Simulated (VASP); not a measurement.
# As (R-3m) in VASP: a series of runs, part 2 of 2

VASP 6.6.1. Earlier steps stand in the parts before.

## 6. Single point, r2SCAN-based global hybrid with 25 % exact exchange

Input file POSCAR:

```
As
1.0
    1.8807968987      1.0858785957      3.5140619945
   -1.8807968987      1.0858785957      3.5140619945
    0.0000000000     -2.1717571915      3.5140619945
As
2
Direct
    0.2260000000      0.2260000000      0.2260000000
    0.7740000000      0.7740000000      0.7740000000
```

Input file INCAR.step1:

```
PREC     = Accurate       # precision mode
ENCUT    = 520            # plane-wave cutoff, eV
EDIFF    = 1E-5           # SCF threshold, eV
ISMEAR   = -1             # smearing method
SIGMA    = 0.05           # smearing width, eV
LREAL    = F              # projectors in reciprocal space
LASPH    = T              # aspherical terms in the spheres
NELM     = 80             # most SCF steps
ALGO     = Normal         # electronic algorithm
ISIF     = 2              # what is computed and relaxed
LWAVE    = T              # write WAVECAR
LCHARG   = F              # write CHGCAR
GGA      = PE             # functional
NBANDS   = 12             # bands
```

Input file INCAR.step2:

```
PREC     = Accurate       # precision mode
ENCUT    = 520            # plane-wave cutoff, eV
EDIFF    = 1E-7           # SCF threshold, eV
ISMEAR   = -1             # smearing method
SIGMA    = 0.05           # smearing width, eV
LREAL    = F              # projectors in reciprocal space
LASPH    = T              # aspherical terms in the spheres
NELM     = 80             # most SCF steps
ALGO     = Normal         # electronic algorithm
ISIF     = 2              # what is computed and relaxed
LWAVE    = F              # write WAVECAR
LCHARG   = F              # write CHGCAR
METAGGA  = R2SCAN         # meta-GGA
LHFCALC  = T              # exact exchange
AEXX     = 0.25           # exact-exchange fraction
LMIXTAU  = T            
PRECFOCK = Normal       
ISTART   = 1            
NBANDS   = 12             # bands
```

Input file KPOINTS:

```
Automatic mesh
0
Gamma
  5 5 5
```

Potentials or basis: VASP PAW PBE potentials, release 64 (As).

The run is started by

```
$ cat potpaw_PBE.64/As/POTCAR > POTCAR
$ cp INCAR.step1 INCAR
$ mpirun -np 1 vasp_std > vasp.out
$ cp INCAR.step2 INCAR
$ mpirun -np 1 vasp_std > vasp.out
```

OUTCAR:

```text
PREC = Accurate
   ENCUT = 520
   EDIFF = 1E-7
   ISMEAR = -1
   LREAL = F
   LASPH = T
   NELM = 80
   ISIF = 2
   METAGGA = R2SCAN
   LHFCALC = T
   AEXX = 0.25
   PRECFOCK = Normal
   ISTART = 1

 ion  position               nearest neighbor table
   1  0.226  0.226  0.226-   2 2.51   2 2.51   2 2.51
   2  0.774  0.774  0.774-   1 2.51   1 2.51   1 2.51

  LATTYP: Found a trigonal (rhomboedric) cell.
 ALAT       =     4.1310000000
 COS(alpha) =     0.5854247172

  Lattice vectors:

 A1 = (   1.8807968987,   1.0858785957,   3.5140619945)
 A2 = (  -1.8807968987,   1.0858785957,   3.5140619945)
 A3 = (   0.0000000000,  -2.1717571915,   3.5140619945)

Analysis of symmetry for initial positions (statically):
=====================================================================
 Subroutine PRICEL returns:
 Original cell was already a primitive cell.

 Routine SETGRP: Setting up the symmetry group for a
 trigonal (rhombohedral) supercell.

 Subroutine GETGRP returns: Found 12 space group operations
 (whereof 12 operations were pure point group operations)
 out of a pool of 12 trial point group operations.

The static configuration has the point symmetry D_3d.

Analysis of symmetry for dynamics (positions and initial velocities):
=====================================================================
 Subroutine PRICEL returns:
 Original cell was already a primitive cell.

 Routine SETGRP: Setting up the symmetry group for a
 trigonal (rhombohedral) supercell.

 Subroutine GETGRP returns: Found 12 space group operations
 (whereof 12 operations were pure point group operations)
 out of a pool of 12 trial point group operations.

The dynamic configuration has the point symmetry D_3d.

 Subroutine INISYM returns: Found 12 space group operations
[... 122 lines left out ...]
   NKREDZ  =     1    reduce k-point grid by
   AEXX    =    0.2500 exact exchange contribution
   HFSCREEN=    0.0000 screening length (either q_TF or 0.3 A-1)
   HFSCREENC=   0.0000 screening length for correlation (either q_TF or 0.3 A-1)
   ENCUTFOCK=  -1.0 apply spherical cutoff to Coloumb kernel
   IVDW    =     0    specifies the selected vdW correction
   LEPSILON=     F    determine dielectric tensor
   LRPA    =     F    only Hartree local field effects (RPA)
 non-spin polarized calculation
  energy-cutoff  :      520.00
  volume of cell :       43.06
 maximum number of plane-waves:      1169
  NGX = 24; NGY = 24; NGZ = 24

 number of electron      10.0000000 magnetization

 Free energy of the ion-electron system (eV)
  ---------------------------------------------------
  ext. energy  EPLUGINS =         0.00000000
  ---------------------------------------------------
  free energy    TOTEN  =       -27.71537861 eV

  energy without entropy =      -27.71535600  energy(sigma->0) =      -27.71536731

 E-fermi :   5.5795     XC(G=0):  -8.1550

 val. band max:        5.1655685306   @ k =   0.4000   0.2000   0.2000
 cond. band min:       5.9934690390   @ k =   0.4000   0.0000   0.0000
 fundamental gap:      0.8279005084
 Fermi energy:         5.5795031161

 k-point     1 :       0.0000    0.0000    0.0000
  band No.  band energies     occupation
      1     -12.4466      2.00000
      2      -1.5985      2.00000
      3       1.8761      2.00000
      4       2.3643      2.00000
      5       2.3643      2.00000
      6       7.6130      0.00000
      7       9.0914      0.00000
      8       9.0914      0.00000
      9      13.3993      0.00000
     10      13.3993      0.00000
     11      14.0467      0.00000
     12      15.3979      0.00000
[... 256 lines left out ...]
 k-point    19 :      -0.4000    0.4000    0.4000
  band No.  band energies     occupation
      1     -10.5119      2.00000
      2      -6.3667      2.00000
      3      -0.8388      2.00000
      4       1.6287      2.00000
      5       3.6559      2.00000
      6       8.0721      0.00000
      7       8.1079      0.00000
      8      10.8396      0.00000
      9      13.9314      0.00000
     10      15.9495      0.00000
     11      15.9989      0.00000
     12      18.9233      0.00000

------------------------ aborting loop because EDIFF is reached ----------------------------------------

  FORCE on cell =-STRESS in cart. coord.  units (eV):
  Direction    XX          YY          ZZ          XY          YZ          ZX
  --------------------------------------------------------------------------------------
  -------------------------------------------------------------------------------------
  Total       -0.2229197     -0.2229197     -0.1361096      0.0000000      0.0000000      0.0000000
  in kB       -8.2942145     -8.2942145     -5.0642528      0.0000000      0.0000000      0.0000000
  external PRESSURE =      -7.2175606 kB  Pullay stress =       0.0000000 kB

 VOLUME and BASIS-vectors are now :
 -----------------------------------------------------------------------------
  energy-cutoff  :      520.00
  volume of cell :       43.06
      direct lattice vectors                 reciprocal lattice vectors
     1.880796899  1.085878596  3.514061995     0.265844760  0.153485544  0.094856987
    -1.880796899  1.085878596  3.514061995    -0.265844760  0.153485544  0.094856987
     0.000000000 -2.171757191  3.514061995     0.000000000 -0.306971087  0.094856987

 POSITION                                       TOTAL-FORCE (eV/Angst)
 -----------------------------------------------------------------------------------
      0.00000     -0.00000      2.38253         0.000000      0.000000     -0.216393
      0.00000     -0.00000      8.15965         0.000000     -0.000000      0.216393
 -----------------------------------------------------------------------------------
    total drift:                               -0.000000     -0.000000      0.000000

  FREE ENERGIE OF THE ION-ELECTRON SYSTEM (eV)
  ---------------------------------------------------
  free  energy   TOTEN  =       -27.7153786131 eV

  energy  without entropy=      -27.7153559985  energy(sigma->0) =      -27.71536731
```

OUTCAR.step1:

```text
PREC = Accurate
   ENCUT = 520
   EDIFF = 1E-5
   ISMEAR = -1
   LREAL = F
[... 499 lines left out ...]
      0.00000     -0.00000      2.38253         0.000000     -0.000000      0.295259
      0.00000     -0.00000      8.15965         0.000000      0.000000     -0.295259
 -----------------------------------------------------------------------------------
    total drift:                               -0.000000     -0.000000      0.000000

  FREE ENERGIE OF THE ION-ELECTRON SYSTEM (eV)
  ---------------------------------------------------
  free  energy   TOTEN  =        -9.3703420201 eV

  energy  without entropy=       -9.3645077385  energy(sigma->0) =       -9.36742488
```

OSZICAR.step1:

```text
N       E                     dE             d eps       ncg     rms          rms(c)
DAV:   1     0.283536964491E+02    0.28354E+02   -0.40840E+03   456   0.685E+02
DAV:   2    -0.776462818665E+01   -0.36118E+02   -0.34442E+02   620   0.111E+02
DAV:   3    -0.937680194938E+01   -0.16122E+01   -0.16029E+01   572   0.236E+01
DAV:   4    -0.938541651760E+01   -0.86146E-02   -0.86095E-02   528   0.188E+00
DAV:   5    -0.938543608335E+01   -0.19566E-04   -0.19566E-04   556   0.103E-01    0.339E+00
DAV:   6    -0.937551079175E+01    0.99253E-02   -0.44310E-03   516   0.417E-01    0.203E+00
DAV:   7    -0.937016665750E+01    0.53441E-02   -0.10399E-02   520   0.652E-01    0.836E-02
DAV:   8    -0.937030968997E+01   -0.14303E-03   -0.22100E-04   544   0.886E-02    0.215E-02
DAV:   9    -0.937034211411E+01   -0.32424E-04   -0.31192E-05   540   0.369E-02    0.974E-03
DAV:  10    -0.937034202010E+01    0.94012E-07   -0.20225E-06   280   0.815E-03
   1 F= -.93703420E+01 E0= -.93674249E+01  d E =-.583428E-02
```

Wall time 11 min (1 thread of Intel Xeon 6975P-C (Granite Rapids), shared host); peak memory 0.19 GiB.

What came out:

| Quantity | Value |
| --- | --- |
| Free energy | -27.7154 eV |
| Pressure | -0.7 GPa |
| Largest force | 0.216 eV/Å |
| Band gap on the k mesh | 0.83 eV (least direct gap 1.20 eV) |

Forces in eV/Å, atoms in the order of the input:
```
As   0.000  0.000 -0.216
As   0.000  0.000  0.216
```

Caveat: the PAW data sets were made with another functional, which shifts forces and pressure a little. A k mesh can miss the band edges.

## 7. Summary

```tsv
level	k mesh	grid for exact exchange (PRECFOCK)	share of exact exchange	gap on the mesh (eV)	pressure (GPa)	largest force (eV/Å)
PBE0	6 × 6 × 6	Normal	0.25	none	0.4	0.01
r2SCAN	5 × 5 × 5	-	-	-	1.7	0.01
r2SCAN-based global hybrid with 10 % exact exchange	5 × 5 × 5	Normal	0.1	-	0.7	0.08
r2SCAN-based global hybrid with 15 % exact exchange	5 × 5 × 5	Normal	0.15	-	0.2	0.12
r2SCAN-based global hybrid with 25 % exact exchange	5 × 5 × 5	Normal	0.25	0.83	-0.7	0.22
```

Alike in all rows: task single point; potentials or basis VASP PAW PBE potentials, release 64 (As); no spin polarisation; cell as given; cutoff (eV) 520; smearing fermi-dirac 0.05 eV.

The pressure there spans -0.7 GPa (r2SCAN-based global hybrid with 25 % exact exchange) to 1.7 GPa (r2SCAN); a positive pressure means that this level wants a larger cell, a negative one a smaller.

Caveats: the PAW data sets were made with another functional, which shifts forces and pressure a little.

Absolute energies hang on the potentials; compare differences alone.

The gap in the log of VASP goes by the Fermi energy; the results here count the filled bands.